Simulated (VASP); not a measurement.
# As (P6_3/mmc) in VASP: relaxation of cell and atoms with revPBE

Aim: the relaxation of cell and atoms of As with revPBE.

All numbers are computed with VASP 6.6.1; they aren't measurements. Logs are shortened: lines on timing, memory, paths and dates and some standing lists are left out, and cuts for length are marked.

### 1 The cell of the first run

The structure is hexagonal, space group P6_3/mmc (No. 194). The conventional cell has a = 2.958 Å, b = 2.958 Å, c = 4.830 Å, α = 90.00°, β = 90.00°, γ = 120.00°. Within 3.9 Å of As (site symmetry -6m2) lie 12 As at 2.96 Å.

This isn't the form of As at room conditions, which is rhombohedral.

### 2 Relaxation of cell and atoms, revPBE

Input file INCAR:

```
PREC = Accurate
ENCUT = 500
EDIFF = 1E-7
ISMEAR = -1
SIGMA = 0.1
LREAL = False
LASPH = True
NELM = 120
ALGO = Normal
ISIF = 3
LWAVE = False
LCHARG = False
GGA = RE
IBRION = 2
NSW = 80
EDIFFG = -0.01
GGA_COMPAT = False
NELMIN = 4
```

Input file KPOINTS:

```
Automatic mesh
0
Gamma
  12 12 7
```

Input file POSCAR:

```
As
1.0
    2.9579811701      0.0000000000      0.0000000000
   -1.4789905850      2.5616868372      0.0000000000
    0.0000000000      0.0000000000      4.8303832507
As
2
Direct
    0.3333333333      0.6666666667      0.2500000000
    0.6666666667      0.3333333333      0.7500000000
```

Potentials or basis: VASP PAW PBE potentials, release 64 (As).

On the command line:

```console
$ cat potpaw_PBE.64/As/POTCAR > POTCAR
$ mpirun -np 1 vasp_std > vasp.out
```

OUTCAR:

```text
PREC = Accurate
   ENCUT = 500
   EDIFF = 1E-7
   ISMEAR = -1
   LREAL = False
   LASPH = True
   NELM = 120
   ISIF = 3
   GGA = RE
   IBRION = 2
   NSW = 80
   EDIFFG = -0.01
   NELMIN = 4

 ion  position               nearest neighbor table
   1  0.333  0.667  0.250-
   2  0.667  0.333  0.750-

  LATTYP: Found a hexagonal cell.
 ALAT       =     2.9579811701
 C/A-ratio  =     1.6330000000

  Lattice vectors:

 A1 = (   2.9579811701,   0.0000000000,   0.0000000000)
 A2 = (  -1.4789905850,   2.5616868372,   0.0000000000)
 A3 = (   0.0000000000,   0.0000000000,   4.8303832507)

Analysis of symmetry for initial positions (statically):
=====================================================================
 Subroutine PRICEL returns:
 Original cell was already a primitive cell.

 Routine SETGRP: Setting up the symmetry group for a
 hexagonal supercell.

 Subroutine GETGRP returns: Found 24 space group operations
 (whereof 12 operations were pure point group operations)
 out of a pool of 24 trial point group operations.

The static configuration has the point symmetry D_3d.
 The point group associated with its full space group is D_6h.

Analysis of symmetry for dynamics (positions and initial velocities):
=====================================================================
 Subroutine PRICEL returns:
 Original cell was already a primitive cell.

 Routine SETGRP: Setting up the symmetry group for a
 hexagonal supercell.

 Subroutine GETGRP returns: Found 24 space group operations
 (whereof 12 operations were pure point group operations)
 out of a pool of 24 trial point group operations.

The dynamic configuration has the point symmetry D_3d.
 The point group associated with its full space group is D_6h.

 Subroutine INISYM returns: Found 24 space group operations
 (whereof 12 operations are pure point group operations),
 and found     1 'primitive' translations

----------------------------------------------------------------------------------------

                                     Primitive cell

  volume of cell :      36.6018

  direct lattice vectors                    reciprocal lattice vectors
     2.957981170  0.000000000  0.000000000     0.338068413  0.195183889  0.000000000
    -1.478990585  2.561686837  0.000000000     0.000000000  0.390367779  0.000000000
     0.000000000  0.000000000  4.830383251     0.000000000  0.000000000  0.207022911

  length of vectors
     2.957981170  2.957981170  4.830383251     0.390367779  0.390367779  0.207022911

  position of ions in fractional coordinates (direct lattice)
     0.333333333  0.666666667  0.250000000
     0.666666667  0.333333333  0.750000000

  ion indices of the primitive-cell ions
   primitive index   ion index
                 1           1
                 2           2

----------------------------------------------------------------------------------------

 KPOINTS: Automatic mesh

Automatic generation of k-mesh.
 Grid dimensions read from file:
 generate k-points for:   12   12    7

 Generating k-lattice:

  Cartesian coordinates                     Fractional coordinates (reciprocal lattice)
     0.028172368  0.016265324  0.000000000     0.083333333  0.000000000  0.000000000
     0.000000000  0.032530648  0.000000000     0.000000000  0.083333333  0.000000000
     0.000000000  0.000000000  0.029574702     0.000000000  0.000000000  0.142857143

  Length of vectors
     0.032530648  0.032530648  0.029574702

  Shift w.r.t. Gamma in fractional coordinates (k-lattice)
     0.000000000  0.000000000  0.000000000

 Subroutine IBZKPT returns following result:
 ===========================================

 Found     76 irreducible k-points:

 Following reciprocal coordinates:
            Coordinates               Weight
  0.000000  0.000000  0.000000      1.000000
  0.083333  0.000000  0.000000      6.000000
  0.166667  0.000000  0.000000      6.000000
  0.250000  0.000000  0.000000      6.000000
  0.333333  0.000000  0.000000      6.000000
  0.416667  0.000000  0.000000      6.000000
[... 16 lines left out ...]
  0.250000  0.000000  0.142857     12.000000
  0.333333  0.000000  0.142857     12.000000
 [... further k-points ...]
   k-points           NKPTS =     76   k-points in BZ     NKDIM =     76   number of bands    NBANDS=      9
   number of dos      NEDOS =    301   number of ions     NIONS =      2
   total plane-waves  NPLWV =  20736
   dimension x,y,z NGX =    24 NGY =   24 NGZ =   36
   dimension x,y,z NGXF=    48 NGYF=   48 NGZF=   72
   ions per type =               2
   NGX,Y,Z   is equivalent  to a cutoff of  13.49, 13.49, 12.39 a.u.
   NGXF,Y,Z  is equivalent  to a cutoff of  26.98, 26.98, 24.78 a.u.
 SYSTEM =  unknown system
   PREC   = accura    normal or accurate (medium, high low for compatibility)
   ISTART =      0    job   : 0-new  1-cont  2-samecut
   ICHARG =      2    charge: 1-file 2-atom 10-const
   ISPIN  =      1    spin polarized calculation?
   LNONCOLLINEAR =      F non collinear calculations
   LSORBIT =      F    spin-orbit coupling
   LASPH  =      T    aspherical Exc in radial PAW
   ENCUT  =  500.0 eV  36.75 Ry    6.06 a.u.   5.39  5.39  8.81*2*pi/ulx,y,z
   NELM   =    120;   NELMIN=  4; NELMDL= -5     # of ELM steps
   EDIFF  = 0.1E-06   stopping-criterion for ELM
   LREAL  =      F    real-space projection
   EDIFFG = -.1E-01   stopping-criterion for IOM
   NSW    =     80    number of steps for IOM
   IBRION =      2    ionic relax: 0-MD 1-quasi-New 2-CG
   NFREE  =      1    steps in history (QN), initial steepest desc. (CG)
   ISIF   =      3    stress and relaxation
   ISYM   =      2    0-nonsym 1-usesym 2-fastsym
   POTIM  = 0.5000    time-step for ionic-motion
   TEBEG  =    0.0;   TEEND  =   0.0 temperature during run
   PSTRESS=    0.0 pullay stress
   NELECT =      10.0000    total number of electrons
   NUPDOWN=      -1.0000    fix difference up-down
   EMIN   =  10.00;   EMAX   =-10.00  energy-range for DOS
   EFERMI =   0.00;   METHOD = LEGACY
   ISMEAR =    -1;   SIGMA  =   0.10  broadening in eV -4-tet -1-fermi 0-gaus
   EFERMI_NEDOS =   21; number of points for ismear=-14 and -15
   IALGO  =     38    algorithm
   IMIX   =      4    mixing-type and parameters
     AMIX     =   0.40;   BMIX     =  1.00
     AMIX_MAG =   1.60;   BMIX_MAG =  1.00
  volume/ion in A,a.u.               =      18.30       123.50
  Fermi-wavevector in a.u.,A,eV,Ry     =   1.062284  2.007425 15.353447  1.128447
  Thomas-Fermi vector in A             =   2.197729
   LORBIT       =      0    0 simple, 1 ext, 2 COOP (PROOUT), +10 PAW based schemes
   GGA     = RE    functional components
   LHFCALC =     F    Hartree Fock is set to
   AEXX    =    0.0000 exact exchange contribution
   IVDW    =     0    specifies the selected vdW correction
   LEPSILON=     F    determine dielectric tensor
   LRPA    =     F    only Hartree local field effects (RPA)
 conjugate gradient relaxation of ions
 non-spin polarized calculation
  energy-cutoff  :      500.00
  volume of cell :       36.60
 maximum number of plane-waves:       960
 NGX is ok and might be reduce to    24

--------------------------------------- Ionic step        1  -------------------------------------------

 number of electron      10.0000002 magnetization

 Free energy of the ion-electron system (eV)
  ---------------------------------------------------
  ext. energy  EPLUGINS =         0.00000000
  ---------------------------------------------------
  free energy    TOTEN  =        -7.63746505 eV

  energy without entropy =       -7.59858655  energy(sigma->0) =       -7.61802580

------------------------ aborting loop because EDIFF is reached ----------------------------------------

  FORCE on cell =-STRESS in cart. coord.  units (eV):
  Direction    XX          YY          ZZ          XY          YZ          ZX
  --------------------------------------------------------------------------------------
  -------------------------------------------------------------------------------------
  Total        1.4342083      1.4342083      1.2279706      0.0000000     -0.0000000      0.0000000
  in kB       62.7797768     62.7797768     53.7521114      0.0000000     -0.0000000      0.0000000
  external PRESSURE =      59.7705550 kB  Pullay stress =       0.0000000 kB
[... 89 lines left out ...]
  FREE ENERGIE OF THE ION-ELECTRON SYSTEM (eV)
  ---------------------------------------------------
  free  energy   TOTEN  =        -7.6821070911 eV

  energy  without entropy=       -7.6407519537  energy(sigma->0) =       -7.66142952

[... ionic steps 4 to 28 ...]

--------------------------------------- Ionic step       29  -------------------------------------------

 number of electron       9.9999999 magnetization

------------------------ aborting loop because EDIFF is reached ----------------------------------------

  FORCE on cell =-STRESS in cart. coord.  units (eV):
  Direction    XX          YY          ZZ          XY          YZ          ZX
  --------------------------------------------------------------------------------------
  -------------------------------------------------------------------------------------
  Total        0.0128687      0.0128687      0.0600506      0.0000000      0.0000000     -0.0000000
  in kB        0.5285081      0.5285081      2.4662374      0.0000000      0.0000000     -0.0000000
  external PRESSURE =       1.1744178 kB  Pullay stress =       0.0000000 kB
[... 57 lines left out ...]
  energy  without entropy=       -7.6563478499  energy(sigma->0) =       -7.67409991

--------------------------------------- Ionic step       31  -------------------------------------------

 number of electron       9.9999999 magnetization

 Free energy of the ion-electron system (eV)
  ---------------------------------------------------
  ext. energy  EPLUGINS =         0.00000000
  ---------------------------------------------------
  free energy    TOTEN  =        -7.69186760 eV

  energy without entropy =       -7.65653109  energy(sigma->0) =       -7.67419934

 E-fermi :   6.3124     XC(G=0): -10.6365

 val. band max:        6.2812285098   @ k =   0.3333   0.1667   0.2857
 cond. band min:       6.3470431201   @ k =   0.5000   0.0000   0.2857
 fundamental gap:      0.0658146103
 Fermi energy:         6.3124119113

 k-point     1 :       0.0000    0.0000    0.0000
  band No.  band energies     occupation
      1      -8.6052      2.00000
      2      -3.6069      2.00000
      3      -0.0897      2.00000
      4       9.3758      0.00000
      5       9.3758      0.00000
      6      11.2994      0.00000
      7      11.2994      0.00000
      8      12.7798      0.00000
      9      14.5288      0.00000
[... 265 lines left out ...]
 k-point    24 :       0.3333    0.0000    0.1429
  band No.  band energies     occupation
      1      -6.4092      2.00000
      2      -2.8208      2.00000
      3       1.5748      2.00000
      4       3.4062      2.00000
      5       5.1692      1.99998
      6       6.8846      0.00653
      7       9.1402      0.00000
      8      10.3309      0.00000
      9      12.2810      0.00000

 [... further k-points ...]

------------------------ aborting loop because EDIFF is reached ----------------------------------------

  FORCE on cell =-STRESS in cart. coord.  units (eV):
  Direction    XX          YY          ZZ          XY          YZ          ZX
  --------------------------------------------------------------------------------------
  -------------------------------------------------------------------------------------
  Total       -0.0066631     -0.0066631     -0.0179955     -0.0000000      0.0000000      0.0000000
  in kB       -0.2731638     -0.2731638     -0.7377579     -0.0000000      0.0000000      0.0000000
  external PRESSURE =      -0.4280285 kB  Pullay stress =       0.0000000 kB
[... 17 lines left out ...]
  FREE ENERGIE OF THE ION-ELECTRON SYSTEM (eV)
  ---------------------------------------------------
  free  energy   TOTEN  =        -7.6918675957 eV

  energy  without entropy=       -7.6565310910  energy(sigma->0) =       -7.67419934

 reached required accuracy - stopping structural energy minimisation
```

Run time: 6.5 min. Hardware: 1 thread of AMD EPYC (Zen 3), shared host; peak memory 0.15 GiB.

What came out:

```yaml
Free_energy: -7.6919 eV
Relaxed_volume: 19.54 Å³/atom
Relaxed_cell: a = 3.093 Å, b = 3.093 Å, c = 4.718 Å, α = 90.00°, β = 90.00°, γ = 120.00°
Space_group_after_relaxing_to_0.1_Å: P6_3/mmc (No. 194)
Energy_gained_by_relaxing: 27.2 meV/atom
Ionic_steps: 31
Pressure_after_relaxing: 0.0 GPa
Band_gap_on_the_k_mesh: zero (bands 5 and 6 overlap by 6.92 eV)
```

The path:
```
step  energy change (eV)  largest force (eV/Å)  pressure (GPa)  volume (Å³)
   1              0.0000                0.0000            5.98        36.60
   2             -0.0359                0.0000           -2.23        40.34
   3             -0.0446                0.0000            0.00        39.12
   4             -0.0446                0.0000           -0.10        39.17
   5             -0.0447                0.0000            0.02        39.11
   6             -0.0448                0.0000            0.15        39.03
   7             -0.0447                0.0000            0.43        38.89
   8             -0.0448                0.0000            0.25        38.98
   9             -0.0448                0.0000            0.27        38.97
  10             -0.0449                0.0000            0.31        38.95
  11             -0.0450                0.0000            0.38        38.90
  12             -0.0454                0.0000            0.55        38.81
  13             -0.0464                0.0000            0.90        38.62
  14             -0.0478                0.0000            1.70        38.24
  15             -0.0479                0.0000            1.71        38.24
  16             -0.0479                0.0000            1.74        38.22
  17             -0.0480                0.0000            1.81        38.20
  18             -0.0480                0.0000            1.95        38.14
  19             -0.0480                0.0000            1.88        38.16
  20             -0.0482                0.0000            1.86        38.17
  21             -0.0485                0.0000            1.82        38.19
  22             -0.0490                0.0000            1.73        38.23
  23             -0.0501                0.0000            1.55        38.31
  24             -0.0519                0.0000            1.20        38.48
  25             -0.0540                0.0000            0.53        38.80
  26             -0.0528                0.0000           -0.67        39.45
  27             -0.0543                0.0000            0.10        39.02
  28             -0.0543                0.0000            0.14        39.00
  29             -0.0543                0.0000            0.12        39.01
  30             -0.0544                0.0000            0.06        39.03
  31             -0.0544                0.0000           -0.04        39.08
```

Final structure:
```
As
1.0
     3.09261    0.00000    0.00000
    -1.54630    2.67828    0.00000
     0.00000    0.00000    4.71825
As
2
Direct
  0.33333 0.66667 0.25000
  0.66667 0.33333 0.75000
```

Levels at points of the mesh, in eV from the Fermi level:
```tsv
k point	band 2	band 3	band 4	band 5	band 6	band 7	band 8	band 9
(0.00, 0.00, 0.00)	-9.92	-6.40	3.06	3.06	4.99	4.99	6.47	8.22
(0.50, 0.00, 0.00)	-9.50	-4.62	-2.83	-2.57	-0.12	-0.06	4.00	4.96
```

Caveat: the PAW data sets were made with another functional, which shifts forces and pressure a little.

The gap in the log of VASP goes by the Fermi energy; the results here count the filled bands.